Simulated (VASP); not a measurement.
Here is a VASP 6.6.1 calculation.

File INCAR:

```
SYSTEM = MoSeS
ALGO = Normal
DIPOL = 0.5 0.5 0.438
EDIFF = 1E-6
ENCUT = 400
GGA = PE
GGA_COMPAT = .False.
IDIPOL = 3
ISIF = 2
ISMEAR = 0
LASPH = .True.
LCHARG = .False.
LDIPOL = .True.
LREAL = .False.
LWAVE = .False.
NBANDS = 20
NELM = 120
NELMDL = -8
PREC = Accurate
SIGMA = 0.05
```

The input KPOINTS:

```
k-points
0
Gamma
  12 12 1
  0 0 0
```

Contents of POSCAR:

```
MoSeS
1.0
    3.2512252150      0.0000000000      0.0000000000
   -1.6256126075      2.8156436296      0.0000000000
    0.0000000000      0.0000000000     30.2130629885
Mo Se S
1 1 1
Direct
    0.0000000000      0.0000000000      0.4399980973
    0.3333333333      0.6666666667      0.3836053853
    0.3333333333      0.6666666667      0.4905747905
```

Potentials or basis: VASP PAW PBE potentials, release 64 (Mo_sv, Se, S).

Launch:

```bash
$ cat potpaw_PBE.64/Mo_sv/POTCAR potpaw_PBE.64/Se/POTCAR potpaw_PBE.64/S/POTCAR > POTCAR
$ mpirun -np 1 vasp_std > vasp.out
```

**Question.** What does it give for the largest force?

**Answer.** 0.043 eV/Å.

**Question.** What does it give for the band gap on the k mesh?

**Answer.** 1.56 eV (least direct gap 1.57 eV).

Forces on the atoms (eV/Å):
```
Mo   0.000  0.000  0.043
Se   0.000  0.000 -0.038
S    0.000  0.000 -0.005
```

Cost: the PBE single point behind this (3 atoms in its input) took 2.9 min of wall time on one MPI rank of Intel Xeon 8481C. The host was shared with other jobs, which can slow a run.
